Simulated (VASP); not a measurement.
# Mo12HS23 (a cell with a defect) in VASP: a series of runs, part 3 of 3

VASP 6.6.1. The steps go on from the part before.

## (4) Electric field gradients, r2SCAN

Input file POSCAR:

```
Mo12HS23
1.0
    9.5070000000      0.0000000000      0.0000000000
   -3.1690000000      5.4888690092      0.0000000000
    0.0000000000      0.0000000000     12.3240000000
Mo H S
12 1 23
Direct
    0.1109463556      0.3332126301      0.2495787594
    0.1110034318      0.8332743316      0.2497044712
    0.4443019150      0.3332393585      0.2499557977
    0.4442666519      0.8332014430      0.2499476075
    0.7777293464      0.3332620181      0.2499104380
    0.7777192104      0.8333369159      0.2498443719
    0.2218758138      0.1705901543      0.7476441842
    0.2210366194      0.6615169970      0.7475159278
    0.5547763316      0.1656762317      0.7442871799
    0.5531245470      0.6652797645      0.7466036364
    0.8925531134      0.1700243015      0.7493971042
    0.8919313455      0.6684875181      0.7488506735
    0.1087873444      0.3321515498      0.6690826755
    0.1113687321      0.8339660541      0.6217940246
    0.4405351526      0.3345417848      0.6192840837
    0.4396100029      0.8254723249      0.6192953866
    0.7844282677      0.3358391649      0.6214808139
    0.7825975152      0.8391114906      0.6225708512
    0.2222921413      0.1666553705      0.1231835922
    0.2222564172      0.6667853949      0.1231783233
    0.5554249503      0.1665674480      0.1233986792
    0.5554326950      0.6665954054      0.1233224738
    0.8886146604      0.1665071875      0.1231720072
    0.8886630103      0.6664671290      0.1232070897
    0.1126035754      0.3343900074      0.8766017858
    0.1162081433      0.8372226716      0.8746442985
    0.4424320471      0.3291917130      0.8731046201
    0.4419256588      0.8337365476      0.8730274521
    0.7760331811      0.3290279367      0.8740555004
    0.7768745904      0.8351401138      0.8743849080
    0.2218163267      0.1665358070      0.3762563879
    0.2217608475      0.6661730103      0.3762466115
    0.5554697927      0.1665852811      0.3764832127
    0.5555288953      0.6666912989      0.3763566167
    0.8891093904      0.1668066466      0.3762927816
    0.8889619801      0.6667369973      0.3763356722
```

Input file INCAR.step1:

```
SYSTEM = Mo12HS23
PREC     = Accurate       ! precision mode
ENCUT    = 520            ! plane-wave cutoff, eV
ISMEAR   = -1             ! smearing method
SIGMA    = 0.01           ! smearing width, eV
LREAL    = Auto         
LASPH    = .TRUE.         ! aspherical terms in the spheres
NELM     = 60             ! most SCF steps
NELECT   = 306.0        
NBANDS   = 178            ! bands
GGA      = PE             ! functional
ALGO     = Normal         ! electronic algorithm
EDIFF    = 1E-4           ! SCF threshold, eV
LWAVE    = .TRUE.         ! write WAVECAR
LCHARG   = .FALSE.        ! write CHGCAR
LUSENCCL = .FALSE.
```

Input file INCAR.step2:

```
SYSTEM = Mo12HS23
PREC     = Accurate       ! precision mode
ENCUT    = 520            ! plane-wave cutoff, eV
EDIFF    = 1E-8           ! SCF threshold, eV
ISMEAR   = -1             ! smearing method
SIGMA    = 0.01           ! smearing width, eV
LREAL    = Auto         
LASPH    = .TRUE.         ! aspherical terms in the spheres
NELM     = 60             ! most SCF steps
ALGO     = Normal         ! electronic algorithm
ISIF     = 2              ! what is computed and relaxed
LWAVE    = .FALSE.        ! write WAVECAR
LCHARG   = .FALSE.        ! write CHGCAR
METAGGA  = R2SCAN         ! meta-GGA
LMIXTAU  = .TRUE.       
LEFG     = .TRUE.       
NELECT   = 306.0        
NBANDS   = 178            ! bands
ISTART   = 1            
LUSENCCL = .FALSE.
```

Input file KPOINTS:

```
Automatic mesh
0
G
  3 4 2
  0 0 0
```

Potentials or basis: VASP PAW PBE potentials, release 64 (Mo_sv, H, S).

Run with:

```bash
> cat potpaw_PBE.64/Mo_sv/POTCAR potpaw_PBE.64/H/POTCAR potpaw_PBE.64/S/POTCAR > POTCAR
> cp INCAR.step1 INCAR
> mpirun -np 1 vasp_std > vasp.out
> cp INCAR.step2 INCAR
> mpirun -np 1 vasp_std > vasp.out
```

OUTCAR:

```text
SYSTEM = Mo12HS23
   PREC = Accurate
   ENCUT = 520
   EDIFF = 1E-8
   ISMEAR = -1
   LREAL = Auto
   LASPH = .TRUE.
   NELM = 60
   ISIF = 2
   METAGGA = R2SCAN
   NELECT = 306.0
   ISTART = 1

 ion  position               nearest neighbor table
   1  0.111  0.333  0.250-  35 2.40  32 2.40  23 2.40  31 2.40  19 2.40  20 2.40   5 3.17   6 3.17
                             2 3.17   4 3.17   2 3.17   3 3.17
   2  0.111  0.833  0.250-  36 2.40  32 2.40  31 2.40  20 2.40  19 2.40  24 2.40   4 3.17   3 3.17
                             6 3.17   5 3.17   1 3.17   1 3.17
   3  0.444  0.333  0.250-  34 2.40  31 2.40  33 2.40  21 2.40  19 2.40  22 2.40   2 3.17   4 3.17
                             4 3.17   1 3.17   6 3.17   5 3.17
   4  0.444  0.833  0.250-  34 2.40  32 2.40  33 2.40  21 2.40  20 2.40  22 2.40   2 3.17   1 3.17
                             3 3.17   3 3.17   6 3.17   5 3.17
[... 2755 lines left out ...]
 (convention: |V_zz| > |V_xx| > |V_yy|)
----------------------------------------------------------------------
 ion       V_xx      V_yy      V_zz     asymmetry (V_yy - V_xx)/ V_zz
----------------------------------------------------------------------
   1      38.703    38.530   -77.233       0.002
   2      38.888    38.278   -77.166       0.008
   3      38.600    38.237   -76.837       0.005
   4      38.584    38.170   -76.754       0.005
   5      38.573    38.387   -76.961       0.002
   6      38.521    38.437   -76.958       0.001
[... 28 lines left out ...]
  35      26.357    25.781   -52.139       0.011
  36      24.655    24.325   -48.979       0.007
----------------------------------------------------------------------

           NMR quadrupolar parameters

 Cq : quadrupolar parameter    Cq=e*Q*V_zz/h
 eta: asymmetry parameters     (V_yy - V_xx)/ V_zz
 Q  : nuclear electric quadrupole moment in mb (millibarn)
----------------------------------------------------------------------
 ion       Cq(MHz)       eta       Q (mb)
----------------------------------------------------------------------
   1      -0.187       0.002       1.000
   2      -0.187       0.008       1.000
   3      -0.186       0.005       1.000
   4      -0.186       0.005       1.000
   5      -0.186       0.002       1.000
   6      -0.186       0.001       1.000
[... 28 lines left out ...]
  35      -0.126       0.011       1.000
  36      -0.118       0.007       1.000
----------------------------------------------------------------------
```

OSZICAR.step1:

```text
N       E                     dE             d eps       ncg     rms          rms(c)
DAV:   1     0.296154898387E+04    0.29615E+04   -0.17113E+05  5552   0.164E+03
DAV:   2    -0.540817230681E+02   -0.30156E+04   -0.29360E+04  5918   0.419E+02
DAV:   3    -0.276465751055E+03   -0.22238E+03   -0.21834E+03  6248   0.966E+01
DAV:   4    -0.284095459777E+03   -0.76297E+01   -0.75760E+01  5920   0.173E+01
DAV:   5    -0.284396959876E+03   -0.30150E+00   -0.30079E+00  6912   0.320E+00    0.818E+01
DAV:   6    -0.270492748379E+03    0.13904E+02   -0.14855E+02  5540   0.271E+01    0.335E+01
DAV:   7    -0.267583819230E+03    0.29089E+01   -0.57525E+01  5442   0.169E+01    0.187E+01
DAV:   8    -0.265966408060E+03    0.16174E+01   -0.84561E+00  5976   0.744E+00    0.767E+00
DAV:   9    -0.265965763749E+03    0.64431E-03   -0.26646E+00  6400   0.357E+00    0.378E+00
DAV:  10    -0.265907706596E+03    0.58057E-01   -0.37461E-01  6248   0.166E+00    0.228E+00
DAV:  11    -0.265885473580E+03    0.22233E-01   -0.18392E-01  6186   0.109E+00    0.842E-01
DAV:  12    -0.265887282345E+03   -0.18088E-02   -0.24731E-02  6384   0.505E-01    0.550E-01
DAV:  13    -0.265885741581E+03    0.15408E-02   -0.76555E-03  5778   0.317E-01    0.252E-01
DAV:  14    -0.265885578347E+03    0.16323E-03   -0.10059E-03  5680   0.976E-02    0.159E-01
DAV:  15    -0.265885590727E+03   -0.12381E-04   -0.34619E-04  4750   0.455E-02
   1 F= -.26588559E+03 E0= -.26588513E+03  d E =-.925959E-03
```

Run time: 17 min. Hardware: 1 × NVIDIA H100 80GB with 1 thread of AMD EPYC 7R13 (Zen 3), shared host; peak memory 2.3 GiB.

Results:

- Free energy: -540.3360 eV
- Largest force: 0.174 eV/Å
- Largest electric field gradient by atom: Mo -77.2, -76.8, -77.0, -94.9, -95.2, -73.5, -83.5, -95.8, -89.3 (each value once); H -2.7; S -40.8, -44.8, -44.5, -46.8, -49.8, -51.1, -51.6, -51.7, -51.2, -48.0, -69.2, -64.2, -63.4, -62.3, -61.2, -51.9, -49.6, -49.4, -52.1, -49.0 (each value once) V/Å²

Forces on the atoms (eV/Å):
```
Mo   0.000  0.000 -0.009
Mo  -0.002 -0.001  0.007
Mo   0.000  0.001  0.001
Mo   0.001  0.000  0.002
Mo   0.001  0.001  0.000
Mo   0.001  0.000  0.000
Mo   0.008 -0.032  0.065
Mo  -0.003  0.026  0.072
Mo  -0.019 -0.025  0.026
Mo  -0.012 -0.003 -0.013
Mo  -0.022 -0.021  0.072
Mo   0.005  0.008 -0.029
H    0.015  0.009 -0.007
S   -0.016 -0.012  0.157
S   -0.005  0.007  0.174
S    0.003 -0.002  0.166
S   -0.007  0.007  0.151
S    0.014  0.002  0.151
S   -0.001  0.000  0.161
S    0.000 -0.001  0.161
S    0.000  0.000  0.160
S   -0.001 -0.001  0.157
S    0.000  0.000  0.160
S    0.000  0.001  0.154
S   -0.012 -0.006 -0.169
S    0.003  0.001 -0.164
S    0.002  0.019 -0.169
S    0.011 -0.004 -0.169
S    0.020  0.013 -0.155
S    0.015  0.014 -0.150
S   -0.009  0.006 -0.156
S    0.001 -0.011 -0.156
S    0.002  0.001 -0.162
S    0.003  0.001 -0.162
S    0.006  0.003 -0.160
S   -0.004 -0.001 -0.167
```

Levels at points of the mesh, in eV from the Fermi level:
```csv
k point,band 149,band 150,band 151,band 152,band 153,band 154,band 155,band 156,band 157,band 158
"(0.00, 0.00, 0.00)",-1.05,-1.00,-0.84,-0.84,0.08,0.11,0.41,1.36,1.45,1.53
"(0.00, 0.50, 0.00)",-1.17,-1.08,-1.08,-0.54,-0.53,-0.01,0.39,1.13,1.17,1.30
"(0.00, 0.00, 0.50)",-1.00,-0.84,-0.84,-0.42,0.00,0.09,0.40,1.40,1.50,1.54
"(0.00, 0.50, 0.50)",-1.16,-1.06,-1.05,-0.54,-0.54,-0.01,0.40,1.14,1.20,1.45
```

Electric field gradients, principal values (V/Å²):
| atom | least | middle | greatest (by size) |
| --- | --- | --- | --- |
| 1 Mo | 38.530 | 38.703 | -77.233 |
| 2 Mo | 38.278 | 38.888 | -77.166 |
| 3 Mo | 38.237 | 38.600 | -76.837 |
| 4 Mo | 38.170 | 38.584 | -76.754 |
| 5 Mo | 38.387 | 38.573 | -76.961 |
| 6 Mo | 38.437 | 38.521 | -76.958 |
| 7 Mo | 13.177 | 81.707 | -94.884 |
| 8 Mo | 14.350 | 80.817 | -95.168 |
| 9 Mo | 33.536 | 39.914 | -73.450 |
| 10 Mo | 37.647 | 45.869 | -83.515 |
| 11 Mo | 20.765 | 74.994 | -95.759 |
| 12 Mo | 43.631 | 45.698 | -89.330 |
| 13 H | 1.195 | 1.461 | -2.657 |
| 14 S | 14.954 | 25.849 | -40.802 |
| 15 S | 15.730 | 29.058 | -44.788 |
| 16 S | 18.152 | 26.354 | -44.506 |
| 17 S | 16.894 | 29.881 | -46.776 |
| 18 S | 18.846 | 30.923 | -49.769 |
| 19 S | 25.476 | 25.672 | -51.147 |
| 20 S | 25.456 | 25.646 | -51.102 |
| 21 S | 25.692 | 25.885 | -51.577 |
| 22 S | 25.678 | 26.049 | -51.727 |
| 23 S | 25.467 | 25.730 | -51.197 |
| 24 S | 25.695 | 25.888 | -51.583 |
| 25 S | 23.541 | 24.439 | -47.980 |
| 26 S | 24.275 | 44.966 | -69.241 |
| 27 S | 19.529 | 44.625 | -64.154 |
| 28 S | 19.096 | 44.265 | -63.361 |
| 29 S | 19.657 | 42.642 | -62.299 |
| 30 S | 18.524 | 42.654 | -61.178 |
| 31 S | 25.587 | 26.291 | -51.877 |
| 32 S | 25.583 | 26.313 | -51.896 |
| 33 S | 24.694 | 24.860 | -49.553 |
| 34 S | 24.459 | 24.910 | -49.369 |
| 35 S | 25.781 | 26.357 | -52.139 |
| 36 S | 24.325 | 24.655 | -48.979 |

Caveat: the cell carries a net charge on a neutralising background, which shifts energy and pressure; the cell is charged against a uniform background, so pressure and absolute levels hang on convention; without QUAD_EFG the Cq values of the log hold for a quadrupole moment of 1 mb, not for the nuclei; the PAW data sets were made with another functional, which shifts forces and pressure a little.
